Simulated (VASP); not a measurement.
# Ir (P6_3/mmc) in VASP: a series of runs

Ir is run at these levels: PBEsol; tasks: single point.

Program: VASP 6.6.1. These are calculated values, not measurements. Logs are shortened: lines on timing, memory, paths and dates and some standing lists are left out, and cuts for length are marked.

## Step 1: The cell of the first run

Symmetry: P6_3/mmc, No. 194, hexagonal system. The conventional cell has a = 2.696 Å, b = 2.696 Å, c = 4.646 Å, α = 90.00°, β = 90.00°, γ = 120.00°. Ir (site symmetry -6m2) has 12 Ir at 2.70 to 2.80 Å within 3.6 Å.

This isn't the form of Ir at room conditions, which is fcc.

## Step 2: Single point, PBEsol

File INCAR:

```
SYSTEM = Ir
PREC = Accurate
ENCUT = 500
EDIFF = 1E-6
ISMEAR = 1
SIGMA = 0.1
LREAL = .False.
LASPH = .True.
NELM = 120
ALGO = Normal
ISIF = 2
LWAVE = .False.
LCHARG = .False.
GGA = PS
NBANDS = 16
GGA_COMPAT = .False.
```

File KPOINTS:

```
regular mesh
0
Gamma
  14 14 8
  0 0 0
```

File POSCAR:

```
Ir
1.0
    2.6963524000      0.0000000000      0.0000000000
   -1.3481762000      2.3351048000      0.0000000000
    0.0000000000      0.0000000000      4.6462827988
Ir
2
Direct
    0.6666666667      0.3333333333      0.7500000000
    0.3333333333      0.6666666667      0.2500000000
```

Potentials or basis: VASP PAW PBE potentials, release 64 (Ir).

Command:

```
cat potpaw_PBE.64/Ir/POTCAR > POTCAR
mpirun -np 1 vasp_std > vasp.out
```

OUTCAR:

```text
SYSTEM = Ir
   PREC = Accurate
   ENCUT = 500
   EDIFF = 1E-6
   ISMEAR = 1
   LREAL = .False.
   LASPH = .True.
   NELM = 120
   ISIF = 2
   GGA = PS

 ion  position               nearest neighbor table
   1  0.667  0.333  0.750-   2 2.80   2 2.80   2 2.80   2 2.80   2 2.80   2 2.80
   2  0.333  0.667  0.250-   1 2.80   1 2.80   1 2.80   1 2.80   1 2.80   1 2.80

  LATTYP: Found a hexagonal cell.
 ALAT       =     2.6963524000
 C/A-ratio  =     1.7231734245

  Lattice vectors:

 A1 = (   2.6963524000,   0.0000000000,   0.0000000000)
 A2 = (  -1.3481762000,   2.3351048000,   0.0000000000)
 A3 = (   0.0000000000,   0.0000000000,   4.6462827988)

Analysis of symmetry for initial positions (statically):
=====================================================================
 Subroutine PRICEL returns:
 Original cell was already a primitive cell.

 Routine SETGRP: Setting up the symmetry group for a
 hexagonal supercell.

 Subroutine GETGRP returns: Found 24 space group operations
 (whereof 12 operations were pure point group operations)
 out of a pool of 24 trial point group operations.

The static configuration has the point symmetry D_3d.
 The point group associated with its full space group is D_6h.

Analysis of symmetry for dynamics (positions and initial velocities):
=====================================================================
 Subroutine PRICEL returns:
 Original cell was already a primitive cell.

 Routine SETGRP: Setting up the symmetry group for a
 hexagonal supercell.

 Subroutine GETGRP returns: Found 24 space group operations
 (whereof 12 operations were pure point group operations)
 out of a pool of 24 trial point group operations.

The dynamic configuration has the point symmetry D_3d.
 The point group associated with its full space group is D_6h.

 Subroutine INISYM returns: Found 24 space group operations
 (whereof 12 operations are pure point group operations),
 and found     1 'primitive' translations

----------------------------------------------------------------------------------------

                                     Primitive cell

  volume of cell :      29.2542

  direct lattice vectors                    reciprocal lattice vectors
     2.696352400  0.000000000  0.000000000     0.370871404  0.214123152  0.000000000
    -1.348176200  2.335104800  0.000000000     0.000000000  0.428246304  0.000000000
     0.000000000  0.000000000  4.646282799     0.000000000  0.000000000  0.215225815

  length of vectors
     2.696352400  2.696348177  4.646282799     0.428245633  0.428246304  0.215225815

  position of ions in fractional coordinates (direct lattice)
     0.666666667  0.333333333  0.750000000
     0.333333333  0.666666667  0.250000000

  ion indices of the primitive-cell ions
   primitive index   ion index
                 1           1
                 2           2

----------------------------------------------------------------------------------------

 KPOINTS: regular mesh

Automatic generation of k-mesh.
 Grid dimensions read from file:
 generate k-points for:   14   14    8

 Generating k-lattice:

  Cartesian coordinates                     Fractional coordinates (reciprocal lattice)
     0.026490815  0.015294511  0.000000000     0.071428571 -0.000000000  0.000000000
     0.000000000  0.030589022  0.000000000     0.000000000  0.071428571  0.000000000
     0.000000000  0.000000000  0.026903227     0.000000000  0.000000000  0.125000000

  Length of vectors
     0.030588974  0.030589022  0.026903227

  Shift w.r.t. Gamma in fractional coordinates (k-lattice)
     0.000000000  0.000000000  0.000000000

 Subroutine IBZKPT returns following result:
 ===========================================

 Found    120 irreducible k-points:

 Following reciprocal coordinates:
            Coordinates               Weight
  0.000000  0.000000  0.000000      1.000000
  0.071429 -0.000000  0.000000      6.000000
  0.142857 -0.000000  0.000000      6.000000
  0.214286 -0.000000  0.000000      6.000000
  0.285714  0.000000  0.000000      6.000000
  0.357143  0.000000  0.000000      6.000000
[... 16 lines left out ...]
  0.285714  0.285714  0.000000      6.000000
  0.357143  0.285714  0.000000      6.000000
 [... further k-points ...]
   k-points           NKPTS =    120   k-points in BZ     NKDIM =    120   number of bands    NBANDS=     16
   number of dos      NEDOS =    301   number of ions     NIONS =      2
   total plane-waves  NPLWV =  14400
   dimension x,y,z NGX =    20 NGY =   20 NGZ =   36
   dimension x,y,z NGXF=    40 NGYF=   40 NGZF=   72
   ions per type =               2
   NGX,Y,Z   is equivalent  to a cutoff of  12.33, 12.33, 12.88 a.u.
   NGXF,Y,Z  is equivalent  to a cutoff of  24.66, 24.66, 25.76 a.u.
 SYSTEM =  Ir
   PREC   = accura    normal or accurate (medium, high low for compatibility)
   ISTART =      0    job   : 0-new  1-cont  2-samecut
   ICHARG =      2    charge: 1-file 2-atom 10-const
   ISPIN  =      1    spin polarized calculation?
   LNONCOLLINEAR =      F non collinear calculations
   LSORBIT =      F    spin-orbit coupling
   LASPH  =      T    aspherical Exc in radial PAW
   ENCUT  =  500.0 eV  36.75 Ry    6.06 a.u.   4.92  4.92  8.47*2*pi/ulx,y,z
   NELM   =    120;   NELMIN=  2; NELMDL= -5     # of ELM steps
   EDIFF  = 0.1E-05   stopping-criterion for ELM
   LREAL  =      F    real-space projection
   EDIFFG = 0.1E-04   stopping-criterion for IOM
   NSW    =      0    number of steps for IOM
   IBRION =     -1    ionic relax: 0-MD 1-quasi-New 2-CG
   NFREE  =      0    steps in history (QN), initial steepest desc. (CG)
   ISIF   =      2    stress and relaxation
   ISYM   =      2    0-nonsym 1-usesym 2-fastsym
   POTIM  = 0.5000    time-step for ionic-motion
   TEBEG  =    0.0;   TEEND  =   0.0 temperature during run
   PSTRESS=    0.0 pullay stress
   NELECT =      18.0000    total number of electrons
   NUPDOWN=      -1.0000    fix difference up-down
   EMIN   =  10.00;   EMAX   =-10.00  energy-range for DOS
   EFERMI =   0.00;   METHOD = LEGACY
   ISMEAR =     1;   SIGMA  =   0.10  broadening in eV -4-tet -1-fermi 0-gaus
   EFERMI_NEDOS =   21; number of points for ismear=-14 and -15
   IALGO  =     38    algorithm
   IMIX   =      4    mixing-type and parameters
     AMIX     =   0.40;   BMIX     =  1.00
     AMIX_MAG =   1.60;   BMIX_MAG =  1.00
  volume/ion in A,a.u.               =      14.63        98.71
  Fermi-wavevector in a.u.,A,eV,Ry     =   1.392417  2.631287 26.379332  1.938826
  Thomas-Fermi vector in A             =   2.516162
   LORBIT       =      0    0 simple, 1 ext, 2 COOP (PROOUT), +10 PAW based schemes
   GGA     = PS    functional components
   LHFCALC =     F    Hartree Fock is set to
   AEXX    =    0.0000 exact exchange contribution
   IVDW    =     0    specifies the selected vdW correction
   LEPSILON=     F    determine dielectric tensor
   LRPA    =     F    only Hartree local field effects (RPA)
 non-spin polarized calculation
 Methfessel and Paxton  Order N= 1 SIGMA  =   0.10
  energy-cutoff  :      500.00
  volume of cell :       29.25
 maximum number of plane-waves:       763
 NGX is ok and might be reduce to    20

 number of electron      17.9999996 magnetization

 Free energy of the ion-electron system (eV)
  ---------------------------------------------------
  ext. energy  EPLUGINS =         0.00000000
  ---------------------------------------------------
  free energy    TOTEN  =       -19.36667091 eV

  energy without entropy =      -19.36373583  energy(sigma->0) =      -19.36569255

 E-fermi :   9.6957     XC(G=0): -13.9028

 val. band max:        9.6926490261   @ k =   0.0714   0.0714   0.3750
 cond. band min:       9.7008004141   @ k =   0.1429  -0.0000   0.3750
 fundamental gap:      0.0081513880
 Fermi energy:         9.6957395284

 k-point     1 :       0.0000    0.0000    0.0000
  band No.  band energies     occupation
      1      -1.1567      2.00000
      2       1.7275      2.00000
      3       5.4506      2.00000
      4       6.1263      2.00000
      5       6.1263      2.00000
      6       6.6224      2.00000
[... 8 lines left out ...]
     15      25.2917      0.00000
     16      27.0126      0.00000

 k-point     2 :       0.0714   -0.0000    0.0000
  band No.  band energies     occupation
      1      -0.9524      2.00000
      2       1.9227      2.00000
      3       5.4240      2.00000
      4       6.1117      2.00000
      5       6.2994      2.00000
      6       6.5031      2.00000
[... 8 lines left out ...]
     15      25.6079      0.00000
     16      27.3572      0.00000

 k-point     3 :       0.1429   -0.0000    0.0000
  band No.  band energies     occupation
      1      -0.3682      2.00000
      2       2.4440      2.00000
      3       5.2200      2.00000
      4       6.0561      2.00000
      5       6.3253      2.00000
      6       6.4551      2.00000
[... 8 lines left out ...]
     15      26.3734      0.00000
     16      27.7820      0.00000

 k-point     4 :       0.2143   -0.0000    0.0000
  band No.  band energies     occupation
      1       0.4978      2.00000
      2       3.0045      2.00000
      3       5.0600      2.00000
      4       5.2359      2.00000
      5       5.7132      2.00000
      6       7.0340      2.00000
[... 8 lines left out ...]
     15      26.2119      0.00000
     16      27.2094      0.00000

 k-point     5 :       0.2857    0.0000    0.0000
  band No.  band energies     occupation
      1       1.4387      2.00000
      2       3.0826      2.00000
      3       4.3437      2.00000
      4       5.3031      2.00000
      5       5.6962      2.00000
      6       6.7305      2.00000
[... 8 lines left out ...]
     15      25.0430      0.00000
     16      25.3515      0.00000

 k-point     6 :       0.3571    0.0000    0.0000
  band No.  band energies     occupation
      1       2.1285      2.00000
      2       2.8191      2.00000
      3       3.6843      2.00000
      4       5.5630      2.00000
      5       6.3544      2.00000
      6       6.3640      2.00000
[... 8 lines left out ...]
     15      23.6540      0.00000
     16      24.0685      0.00000

 k-point     7 :       0.4286   -0.0000    0.0000
  band No.  band energies     occupation
      1       2.3963      2.00000
      2       2.5931      2.00000
      3       3.2799      2.00000
      4       6.1255      2.00000
      5       6.1276      2.00000
      6       6.3810      2.00000
[... 8 lines left out ...]
     15      22.2054      0.00000
     16      22.3710      0.00000

 k-point     8 :       0.5000    0.0000    0.0000
  band No.  band energies     occupation
      1       2.4150      2.00000
      2       2.5394      2.00000
      3       3.1437      2.00000
      4       6.0431      2.00000
      5       6.3168      2.00000
      6       6.6252      2.00000
[... 8 lines left out ...]
     15      20.4206      0.00000
     16      21.8723      0.00000

 k-point     9 :       0.0714    0.0714    0.0000
  band No.  band energies     occupation
      1      -0.5569      2.00000
      2       2.2874      2.00000
      3       5.2800      2.00000
      4       6.1896      2.00000
      5       6.2825      2.00000
      6       6.6575      2.00000
[... 8 lines left out ...]
     15      26.1860      0.00000
     16      27.7320      0.00000
[... 172 lines left out ...]
 k-point    19 :       0.4286    0.1429    0.0000
  band No.  band energies     occupation
      1       3.0431      2.00000
      2       3.1439      2.00000
      3       3.2681      2.00000
      4       5.9879      2.00000
      5       5.9917      2.00000
      6       6.0975      2.00000
[... 8 lines left out ...]
     15      20.2762      0.00000
     16      22.2969      0.00000

 k-point    20 :       0.2143    0.2143    0.0000
  band No.  band energies     occupation
      1       2.9158      2.00000
      2       3.8384      2.00000
      3       4.2076      2.00000
      4       4.2187      2.00000
      5       5.6969      2.00000
      6       6.1003      2.00000
[... 8 lines left out ...]
     15      20.3552      0.00000
     16      25.2590      0.00000

 k-point    21 :       0.2857    0.2143    0.0000
  band No.  band energies     occupation
      1       3.5196      2.00000
      2       3.5482      2.00000
      3       3.9059      2.00000
      4       4.8438      2.00000
      5       5.5843      2.00000
      6       6.3978      2.00000
[... 8 lines left out ...]
     15      20.0076      0.00000
     16      24.8890      0.00000

 k-point    22 :       0.3571    0.2143    0.0000
  band No.  band energies     occupation
      1       3.3955      2.00000
      2       3.6846      2.00000
      3       3.7429      2.00000
      4       5.4518      2.00000
      5       5.6769      2.00000
      6       6.0066      2.00000
[... 8 lines left out ...]
     15      21.1919      0.00000
     16      22.9699      0.00000

 k-point    23 :       0.2857    0.2857    0.0000
  band No.  band energies     occupation
      1       3.4674      2.00000
      2       3.9690      2.00000
      3       4.3939      2.00000
      4       4.8070      2.00000
      5       5.5326      2.00000
      6       6.0220      2.00000
[... 8 lines left out ...]
     15      21.6145      0.00000
     16      23.9201      0.00000

 k-point    24 :       0.3571    0.2857    0.0000
  band No.  band energies     occupation
      1       3.4445      2.00000
      2       4.2088      2.00000
      3       4.2837      2.00000
      4       5.0537      2.00000
      5       5.6265      2.00000
      6       5.7706      2.00000
[... 8 lines left out ...]
     15      22.6532      0.00000
     16      22.8193      0.00000

 [... further k-points ...]
[... 5 lines left out ...]
  --------------------------------------------------------------------------------------
  -------------------------------------------------------------------------------------
  Total       -0.7023094     -0.7023065     -4.3464261      0.0000000     -0.0000000      0.0000000
  in kB      -38.4636410    -38.4634804   -238.0423425      0.0000000     -0.0000000      0.0000000
  external PRESSURE =    -104.9898213 kB  Pullay stress =       0.0000000 kB

 VOLUME and BASIS-vectors are now :
 -----------------------------------------------------------------------------
  energy-cutoff  :      500.00
  volume of cell :       29.25
      direct lattice vectors                 reciprocal lattice vectors
     2.696352400  0.000000000  0.000000000     0.370871404  0.214123152  0.000000000
    -1.348176200  2.335104800  0.000000000     0.000000000  0.428246304  0.000000000
     0.000000000  0.000000000  4.646282799     0.000000000  0.000000000  0.215225815

 POSITION                                       TOTAL-FORCE (eV/Angst)
 -----------------------------------------------------------------------------------
      1.34818      0.77837      3.48471         0.000000      0.000000      0.000000
     -0.00000      1.55674      1.16157        -0.000000     -0.000000      0.000000
 -----------------------------------------------------------------------------------
    total drift:                               -0.000000      0.000000     -0.000000

  FREE ENERGIE OF THE ION-ELECTRON SYSTEM (eV)
  ---------------------------------------------------
  free  energy   TOTEN  =       -19.3666709112 eV

  energy  without entropy=      -19.3637358273  energy(sigma->0) =      -19.36569255
```

It took 32 s on 1 thread of Intel Xeon 8481C, shared host; peak memory 0.17 GiB.

Results:

```yaml
Free_energy: -19.3667 eV
Pressure: -10.5 GPa
Band_gap_on_the_k_mesh: zero (bands 9 and 10 overlap by 3.40 eV)
```

Caveat: the stress differs along the axes, from -24 to -4 GPa; the PAW data sets were made with another functional, which shifts forces and pressure a little; spin-orbit coupling is left out, which moves the levels of the heavy elements.

## Step 3: Single point, PBEsol

File INCAR:

```
SYSTEM = Ir
  PREC = Accurate
  ENCUT = 500
  EDIFF = 1E-6
  ISMEAR = 1
  SIGMA = 0.1
  LREAL = .False.
  LASPH = .True.
  NELM = 120
  ALGO = Normal
  ISIF = 2
  LWAVE = .False.
  LCHARG = .True.
  GGA = PS
  LELF = .True.
  LVHAR = .True.
  NBANDS = 16
  GGA_COMPAT = .False.
```

KPOINTS is that of step 2.

File POSCAR:

```
Ir
1.0
    2.7697225333      0.0000000000      0.0000000000
   -1.3848612667      2.3986450667      0.0000000000
    0.0000000000      0.0000000000      4.4033825271
Ir
2
Direct
    0.6666666667      0.3333333333      0.7500000000
    0.3333333333      0.6666666667      0.2500000000
```

Potentials or basis: VASP PAW PBE potentials, release 64 (Ir).

Command:

```
cat potpaw_PBE.64/Ir/POTCAR > POTCAR
mpirun -np 1 vasp_std > vasp.out
```

Run time: 32 s. Hardware: 1 thread of Intel Xeon 8481C, shared host; peak memory 0.17 GiB.

It converged, with:

- Free energy: -19.4357 eV
- Pressure: -11.5 GPa
- Band gap on the k mesh: zero (bands 9 and 10 overlap by 3.24 eV)

Stress tensor (GPa, compression positive):
```
-13.64   0.00   0.00
  0.00 -13.64   0.00
  0.00   0.00  -7.24
```

Levels at points of the mesh, in eV from the Fermi level:
```tsv
k point	band 5	band 6	band 7	band 8	band 9	band 10	band 11	band 12	band 13	band 14
(0.00, 0.00, 0.00)	-3.61	-3.03	-3.03	-2.47	-2.47	-0.63	0.22	0.22	6.98	14.14
(0.50, 0.00, 0.00)	-3.46	-3.35	-2.78	0.52	0.96	0.98	2.74	4.11	8.05	10.20
(0.00, 0.00, 0.50)	-3.88	-3.88	-3.88	-3.88	-0.48	-0.48	-0.48	-0.48	13.60	13.60
(0.50, 0.00, 0.50)	-2.15	-2.15	-0.98	-0.98	0.79	0.79	1.91	1.91	7.26	7.26
```

Caveat: the stress differs along the axes, from -14 to -7 GPa; the PAW data sets were made with another functional, which shifts forces and pressure a little; spin-orbit coupling is left out, which moves the levels of the heavy elements.

## Step 4: Single point, PBEsol

File INCAR:

```
  PREC = Accurate
  ENCUT = 500
  EDIFF = 1E-6
  ISMEAR = 1
  SIGMA = 0.1
  LREAL = F
  LASPH = T
  NELM = 120
  ALGO = Normal
  ISIF = 2
  LWAVE = F
  LCHARG = F
  GGA = PS
  NBANDS = 16
  GGA_COMPAT = F
```

File KPOINTS:

```
regular mesh
0
Gamma
  14 14 8
```

File POSCAR:

```
Ir
1.0
    2.7880650667      0.0000000000      0.0000000000
   -1.3940325333      2.4145301333      0.0000000000
    0.0000000000      0.0000000000      4.3456338729
Ir
2
Direct
    0.6666666667      0.3333333333      0.7500000000
    0.3333333333      0.6666666667      0.2500000000
```

Command:

```
cat potpaw_PBE.64/Ir/POTCAR > POTCAR
mpirun -np 1 vasp_std > vasp.out
```

It took 26 s on 1 thread of Intel Xeon 8481C, shared host; peak memory 0.17 GiB.

The run converged. Its results:

| Quantity | Value |
| --- | --- |
| Free energy | -19.4123 eV |
| Pressure | -10.9 GPa |
| Band gap on the k mesh | zero (bands 9 and 10 overlap by 3.12 eV) |

Stress tensor (GPa, compression positive):
```
-15.20   0.00   0.00
  0.00 -15.20   0.00
  0.00   0.00  -2.37
```

Levels at points of the mesh, in eV from the Fermi level:
```tsv
k point	band 6	band 7	band 8	band 9	band 10	band 11	band 12	band 13
(0.00, 0.00, 0.00)	-3.01	-3.01	-2.64	-2.64	-0.44	0.20	0.20	7.24
(0.50, 0.00, 0.00)	-3.26	-2.67	0.38	0.87	1.05	2.66	3.99	8.14
(0.00, 0.00, 0.50)	-3.96	-3.96	-3.96	-0.48	-0.48	-0.48	-0.48	13.61
(0.50, 0.00, 0.50)	-2.25	-1.01	-1.01	0.68	0.68	1.88	1.88	7.20
```

Caveat: the stress differs along the axes, from -15 to -2 GPa; the PAW data sets were made with another functional, which shifts forces and pressure a little; spin-orbit coupling is left out, which moves the levels of the heavy elements.

## Step 5: Summary

```csv
cell,gap on the mesh (eV),pressure (GPa)
"a = 2.696, b = 2.696, c = 4.646 Å, angles 90.0, 90.0, 120.0°, 2 atoms",none,-10.5
"a = 2.770, b = 2.770, c = 4.403 Å, angles 90.0, 90.0, 120.0°, 2 atoms",none,-11.5
"a = 2.788, b = 2.788, c = 4.346 Å, angles 90.0, 90.0, 120.0°, 2 atoms",none,-10.9
```

Alike in all rows: task single point; level PBEsol; potentials or basis VASP PAW PBE potentials, release 64 (Ir); no spin polarisation; k mesh 14 × 14 × 8; cutoff (eV) 500; smearing methfessel-paxton 0.1 eV.

Caveats: the PAW data sets were made with another functional, which shifts forces and pressure a little; spin-orbit coupling is left out, which moves the levels of the heavy elements; the stress differs along the axes, from -24 to -4 GPa (at least some runs); the stress differs along the axes, from -14 to -7 GPa (at least some runs); the stress differs along the axes, from -15 to -2 GPa (at least some runs).

Total energies depend on the potentials used, so only differences within one code and one set of settings carry meaning.
